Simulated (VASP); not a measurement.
# VH (P4/nmm) in VASP: further runs

Runs on VH. Level: PBE. Tasks: single point, relaxation of cell and atoms.

Program: VASP 6.6.1. These are calculated values, not measurements. Logs are shortened: lines on timing, memory, paths and dates and some standing lists are left out, and cuts for length are marked.

## 1. The cell of the first run

The structure is tetragonal, space group P4/nmm (No. 129). Conventional cell: a = 3.162 Å, b = 3.162 Å, c = 3.153 Å, α = 90.00°, β = 90.00°, γ = 90.00°. Within 2.4 Å of V (site symmetry 4mm) lie 4 H at 1.79 Å. Within 2.4 Å of H (site symmetry -4m2) lie 4 V at 1.79 Å and 4 H at 2.24 Å.

## 2. Single point, PBE

INCAR

```
ALGO     = Normal         # electronic algorithm
EDIFF    = 1E-6           # SCF threshold, eV
ENCUT    = 520            # plane-wave cutoff, eV
GGA      = PE             # functional
ISIF     = 2              # what is computed and relaxed
ISMEAR   = 0              # smearing method
LASPH    = True           # aspherical terms in the spheres
LCHARG   = False          # write CHGCAR
LREAL    = False          # projectors in reciprocal space
LWAVE    = False          # write WAVECAR
NBANDS   = 22             # bands
NELM     = 80             # most SCF steps
PREC     = Accurate       # precision mode
SIGMA    = 0.1            # smearing width, eV
```

KPOINTS

```
k-points
0
Gamma
  6 6 6
```

POSCAR

```
VH
1.0
    3.1624303304      0.0000000000      0.0000000000
    0.0000000000      3.1624303304      0.0000000000
    0.0000000000      0.0000000000      3.1533495246
V H
2 2
Direct
    0.0000000000      0.5000000000      0.2662294340
    0.5000000000      0.0000000000      0.7337705660
    0.0000000000      0.0000000000      0.0000000000
    0.5000000000      0.5000000000      0.0000000000
```

Potentials or basis: VASP PAW PBE potentials, release 64 (V_sv, H).

Started as:

```
cat potpaw_PBE.64/V_sv/POTCAR potpaw_PBE.64/H/POTCAR > POTCAR
mpirun -np 1 vasp_std > vasp.out
```

OUTCAR:

```text
EDIFF = 1E-6
   ENCUT = 520
   GGA = PE
   ISIF = 2
   ISMEAR = 0
   LASPH = True
   LREAL = False
   NELM = 80
   PREC = Accurate

 ion  position               nearest neighbor table
   1  0.000  0.500  0.266-   3 1.79   4 1.79   3 1.79   4 1.79   2 2.68   2 2.68   2 2.68   2 2.68
                             2 2.80   2 2.80   2 2.80   2 2.80
   2  0.500  0.000  0.734-   3 1.79   4 1.79   4 1.79   3 1.79   1 2.68   1 2.68   1 2.68   1 2.68
                             1 2.80   1 2.80   1 2.80   1 2.80
   3  0.000  0.000  0.000-   1 1.79   2 1.79   1 1.79   2 1.79
   4  0.500  0.500  0.000-   1 1.79   2 1.79   2 1.79   1 1.79

  LATTYP: Found a simple tetragonal cell.
 ALAT       =     3.1624303304
 C/A-ratio  =     0.9971285357

  Lattice vectors:

 A1 = (   3.1624303304,   0.0000000000,   0.0000000000)
 A2 = (   0.0000000000,   3.1624303304,   0.0000000000)
 A3 = (   0.0000000000,   0.0000000000,   3.1533495246)

Analysis of symmetry for initial positions (statically):
=====================================================================
 Subroutine PRICEL returns:
 Original cell was already a primitive cell.

 Routine SETGRP: Setting up the symmetry group for a
 simple tetragonal supercell.

 Subroutine GETGRP returns: Found 16 space group operations
 (whereof  8 operations were pure point group operations)
 out of a pool of 16 trial point group operations.

The static configuration has the point symmetry D_2d.
 The point group associated with its full space group is D_4h.

Analysis of symmetry for dynamics (positions and initial velocities):
=====================================================================
 Subroutine PRICEL returns:
 Original cell was already a primitive cell.

 Routine SETGRP: Setting up the symmetry group for a
 simple tetragonal supercell.

 Subroutine GETGRP returns: Found 16 space group operations
 (whereof  8 operations were pure point group operations)
 out of a pool of 16 trial point group operations.

The dynamic configuration has the point symmetry D_2d.
 The point group associated with its full space group is D_4h.

 Subroutine INISYM returns: Found 16 space group operations
 (whereof  8 operations are pure point group operations),
 and found     1 'primitive' translations

[... 96 lines left out ...]
   ENCUT  =  520.0 eV  38.22 Ry    6.18 a.u.   5.88  5.88  5.86*2*pi/ulx,y,z
   NELM   =     80;   NELMIN=  2; NELMDL= -5     # of ELM steps
   EDIFF  = 0.1E-05   stopping-criterion for ELM
   LREAL  =      F    real-space projection
   EDIFFG = 0.1E-04   stopping-criterion for IOM
   NSW    =      0    number of steps for IOM
   IBRION =     -1    ionic relax: 0-MD 1-quasi-New 2-CG
   NFREE  =      0    steps in history (QN), initial steepest desc. (CG)
   ISIF   =      2    stress and relaxation
   ISYM   =      2    0-nonsym 1-usesym 2-fastsym
   POTIM  = 0.5000    time-step for ionic-motion
   TEBEG  =    0.0;   TEEND  =   0.0 temperature during run
   PSTRESS=    0.0 pullay stress
   NELECT =      28.0000    total number of electrons
   NUPDOWN=      -1.0000    fix difference up-down
   EMIN   =  10.00;   EMAX   =-10.00  energy-range for DOS
   EFERMI =   0.00;   METHOD = LEGACY
   ISMEAR =     0;   SIGMA  =   0.10  broadening in eV -4-tet -1-fermi 0-gaus
   EFERMI_NEDOS =   21; number of points for ismear=-14 and -15
   IALGO  =     38    algorithm
   IMIX   =      4    mixing-type and parameters
     AMIX     =   0.40;   BMIX     =  1.00
     AMIX_MAG =   1.60;   BMIX_MAG =  1.00
  volume/ion in A,a.u.               =       7.88        53.20
  Fermi-wavevector in a.u.,A,eV,Ry     =   1.573462  2.973411 33.685053  2.475782
  Thomas-Fermi vector in A             =   2.674742
   LORBIT       =      0    0 simple, 1 ext, 2 COOP (PROOUT), +10 PAW based schemes
   GGA     = PE    functional components
   LHFCALC =     F    Hartree Fock is set to
   AEXX    =    0.0000 exact exchange contribution
   IVDW    =     0    specifies the selected vdW correction
   LEPSILON=     F    determine dielectric tensor
   LRPA    =     F    only Hartree local field effects (RPA)
 non-spin polarized calculation
 Gauss-broadening in eV      SIGMA  =   0.10
  energy-cutoff  :      520.00
  volume of cell :       31.54
 maximum number of plane-waves:       868
 NGX is ok and might be reduce to    24
   NGX = 11   NGY = 11   NGZ = 11

 number of electron      28.0000012 magnetization

 Free energy of the ion-electron system (eV)
  ---------------------------------------------------
  ext. energy  EPLUGINS =         0.00000000
  ---------------------------------------------------
  free energy    TOTEN  =       -25.48459821 eV

  energy without entropy =      -25.47664359  energy(sigma->0) =      -25.48062090

 E-fermi :   9.3863     XC(G=0): -12.7008

 val. band max:        9.3247769819   @ k =   0.5000   0.0000   0.0000
 cond. band min:       9.3878540269   @ k =   0.3333   0.0000   0.1667
 fundamental gap:      0.0630770451
 Fermi energy:         9.3862599910

 k-point     1 :       0.0000    0.0000    0.0000
  band No.  band energies     occupation
      1     -54.9766      2.00000
      2     -54.7816      2.00000
      3     -28.9092      2.00000
      4     -28.9002      2.00000
      5     -28.9002      2.00000
      6     -28.5008      2.00000
[... 589 lines left out ...]
     21      16.3367      0.00000
     22      16.3367      0.00000

 [... further k-points ...]

------------------------ aborting loop because EDIFF is reached ----------------------------------------

  FORCE on cell =-STRESS in cart. coord.  units (eV):
  Direction    XX          YY          ZZ          XY          YZ          ZX
  --------------------------------------------------------------------------------------
  -------------------------------------------------------------------------------------
  Total        0.0439482      0.0439482      0.0171880      0.0000000      0.0000000      0.0000000
  in kB        2.2327355      2.2327355      0.8732181      0.0000000      0.0000000      0.0000000
  external PRESSURE =       1.7795630 kB  Pullay stress =       0.0000000 kB

 VOLUME and BASIS-vectors are now :
 -----------------------------------------------------------------------------
  energy-cutoff  :      520.00
  volume of cell :       31.54
      direct lattice vectors                 reciprocal lattice vectors
     3.162430330  0.000000000  0.000000000     0.316212500  0.000000000  0.000000000
     0.000000000  3.162430330  0.000000000     0.000000000  0.316212500  0.000000000
     0.000000000  0.000000000  3.153349525     0.000000000  0.000000000  0.317123107

 POSITION                                       TOTAL-FORCE (eV/Angst)
 -----------------------------------------------------------------------------------
      0.00000      1.58122      0.83951         0.000000      0.000000      0.010002
      1.58122      0.00000      2.31384         0.000000      0.000000     -0.010002
      0.00000      0.00000      0.00000         0.000000      0.000000      0.000000
      1.58122      1.58122      0.00000         0.000000     -0.000000      0.000000
 -----------------------------------------------------------------------------------
    total drift:                                0.000000      0.000000      0.000000

  FREE ENERGIE OF THE ION-ELECTRON SYSTEM (eV)
  ---------------------------------------------------
  free  energy   TOTEN  =       -25.4845982065 eV

  energy  without entropy=      -25.4766435912  energy(sigma->0) =      -25.48062090
```

It took 10 s on 1 thread of AMD EPYC 9R45 (Zen 5), shared host; peak memory 0.12 GiB.

What came out:

```yaml
Free_energy: -25.4846 eV
Pressure: 0.2 GPa
Largest_force: 0.010 eV/Å
Band_gap_on_the_k_mesh: zero (band 14 reaches 9.63 eV, above the bottom of band 15 at 9.32 eV)
```

Forces in eV/Å, atoms in the order of the input:
```
V    0.000  0.000  0.010
V    0.000  0.000 -0.010
H    0.000  0.000  0.000
H    0.000  0.000  0.000
```

Stress tensor (GPa, compression positive):
```
0.22 0.00 0.00
0.00 0.22 0.00
0.00 0.00 0.09
```

Levels at points of the mesh, in eV from the Fermi level:
```csv
k point,band 10,band 11,band 12,band 13,band 14,band 15,band 16,band 17,band 18,band 19
"(0.00, 0.00, 0.00)",-6.57,-3.29,-0.48,-0.48,-0.34,1.15,1.29,2.37,2.37,2.53
"(0.50, 0.00, 0.00)",-7.44,-1.42,-1.42,-0.47,-0.47,-0.06,-0.06,0.88,0.88,1.99
"(0.50, 0.50, 0.00)",-5.95,-3.72,-3.72,-1.02,-1.02,1.33,1.33,1.51,1.51,2.69
"(0.00, 0.00, 0.50)",-5.19,-3.98,-1.65,-0.43,-0.43,0.05,0.05,0.79,1.24,1.54
"(0.50, 0.00, 0.50)",-7.09,-1.78,-1.78,-1.27,-1.27,1.23,1.23,1.70,1.70,2.78
"(0.50, 0.50, 0.50)",-6.34,-1.94,-1.94,-1.61,-1.61,1.58,1.58,1.78,1.78,5.04
```

## 3. Relaxation of cell and atoms, PBE

This run uses another cell than the first one, of 7.74 Å³/atom, 0.981 times its volume.

INCAR

```
SYSTEM = VH
  ALGO = Normal
  EDIFF = 1E-6
  EDIFFG = -0.04
  ENCUT = 600
  GGA = PE
  IBRION = 2
  ISIF = 3
  ISMEAR = 0
  LASPH = .True.
  LCHARG = .False.
  LREAL = .False.
  LWAVE = .False.
  NELM = 100
  NSW = 90
  PREC = Accurate
  SIGMA = 0.1
```

KPOINTS

```
k-points
0
Gamma
  6 6 6
  0 0 0
```

POSCAR

```
VH
1.0
    2.9041546939      0.0000000000      0.0000000000
    0.0000000000      2.9041546939      0.0000000000
    0.0000000000      0.0000000000      3.6696519910
V H
2 2
Direct
    0.0000000000      0.5000000000      0.2351000000
    0.5000000000      0.0000000000      0.7649000000
    0.0000000000      0.0000000000      0.0000000000
    0.5000000000      0.5000000000      0.0000000000
```

Potentials or basis: VASP PAW PBE potentials, release 64 (V_sv, H).

Started as:

```
cat potpaw_PBE.64/V_sv/POTCAR potpaw_PBE.64/H/POTCAR > POTCAR
mpirun -np 1 vasp_std > vasp.out
```

Wall time 83 s (1 thread of AMD EPYC 9R45 (Zen 5), shared host); peak memory 0.13 GiB.

Results (log left out):

```yaml
Free_energy: -25.4849 eV
Relaxed_volume: 7.88 Å³/atom
Relaxed_cell: a = 3.164 Å, b = 3.164 Å, c = 3.150 Å, α = 90.00°, β = 90.00°, γ = 90.00°
Space_group_after_relaxing_to_0.05_Å: P4/nmm (No. 129)
Energy_gained_by_relaxing: 211.7 meV/atom
Ionic_steps: 11
Pressure_after_relaxing: 0.2 GPa
Largest_force_after_relaxing: 0.013 eV/Å
Band_gap_on_the_k_mesh: zero (band 14 reaches 9.63 eV, above the bottom of band 15 at 9.32 eV)
```

Forces in eV/Å, atoms in the order of the input:
```
V    0.000  0.000  0.013
V    0.000  0.000 -0.013
H    0.000  0.000  0.000
H    0.000  0.000  0.000
```

Stress tensor (GPa, compression positive):
```
0.13 0.00 0.00
0.00 0.13 0.00
0.00 0.00 0.29
```

The path:
| step | energy change (eV) | largest force (eV/Å) | pressure (GPa) | volume (Å³) |
| --- | --- | --- | --- | --- |
| 1 | 0.0000 | 3.1058 | 20.17 | 30.95 |
| 2 | -0.5365 | 0.2727 | -13.78 | 35.47 |
| 3 | -0.5959 | 0.4671 | -7.91 | 34.24 |
| 4 | -0.6981 | 0.1326 | -2.24 | 32.69 |
| 5 | -0.7103 | 0.4175 | 0.56 | 32.07 |
| 6 | -0.7613 | 0.2559 | 1.35 | 31.78 |
| 7 | -0.8329 | 0.1365 | 5.23 | 30.80 |
| 8 | -0.8250 | 0.0945 | -4.14 | 32.20 |
| 9 | -0.8455 | 0.0264 | 0.75 | 31.42 |
| 10 | -0.8455 | 0.0285 | 0.90 | 31.40 |
| 11 | -0.8467 | 0.0132 | 0.18 | 31.54 |

Final structure:
```cif
data_structure
_symmetry_space_group_name_H-M 'P 1'
_symmetry_Int_Tables_number 1
_cell_length_a 3.1642
_cell_length_b 3.1642
_cell_length_c 3.1497
_cell_angle_alpha 90.000
_cell_angle_beta 90.000
_cell_angle_gamma 90.000
_cell_volume 31.54
loop_
_atom_site_label
_atom_site_type_symbol
_atom_site_fract_x
_atom_site_fract_y
_atom_site_fract_z
_atom_site_occupancy
V1 V 0.00000 0.50000 0.26596 1
V2 V 0.50000 0.00000 0.73404 1
H1 H 0.00000 0.00000 0.00000 1
H2 H 0.50000 0.50000 0.00000 1
```

Levels at points of the mesh, in eV from the Fermi level:
```
           k point  band 12  band 13  band 14  band 15  band 16  band 17
(0.00, 0.00, 0.00)    -0.48    -0.48    -0.35     1.15     1.28     2.37
(0.50, 0.00, 0.00)    -1.42    -0.47    -0.47    -0.07    -0.07     0.88
(0.50, 0.50, 0.00)    -3.73    -1.02    -1.02     1.32     1.32     1.51
(0.00, 0.00, 0.50)    -1.65    -0.44    -0.44     0.04     0.04     0.79
(0.50, 0.00, 0.50)    -1.78    -1.27    -1.27     1.23     1.23     1.71
(0.50, 0.50, 0.50)    -1.93    -1.62    -1.62     1.57     1.57     1.78
```

Caveat: the k points lie up to 0.33 Å⁻¹ apart in the final cell.
